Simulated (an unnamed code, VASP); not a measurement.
**One calculation of Zr, two programs**

```xyz
4
Lattice="3.3755 0.0000 0.0000 -1.6877 2.9232 0.0000 0.0000 0.0000 10.9053" Properties=species:S:1:pos:R:3 pbc="T T T"
Zr   -1.6877    2.9232   10.9053
Zr   -1.6877    2.9232    5.4526
Zr    0.0000    1.9488    2.7263
Zr    1.6877    0.9744    8.1790
```

Alike in both runs: task single point; functional RPBE; k mesh 13 × 13 × 4; occupations fermi-dirac, width 0.1 eV; no spin polarisation.

|  | VASP | unnamed code |
| --- | --- | --- |
| version | VASP 6.6.1 | unnamed code |
| potentials or method | VASP PAW PBE potentials, release 64 (Zr_sv) | plane waves (420 eV) with PAW, scalar-relativistic |
| plane-wave cutoff (eV) | 520 | 420 |
| valence electrons in the cell | 48 | 48 |

VASP gave:

```
pressure (GPa)                                                : -8.1
traceless stress, the component that is largest in VASP (GPa) : -0.30
```

**Question.** Estimate the unnamed code's values.

**Answer.** Pressure (GPa): -8.1; traceless stress, the component that is largest in VASP (GPa): -0.29.

VASP's potentials were made for PBE, not for RPBE.
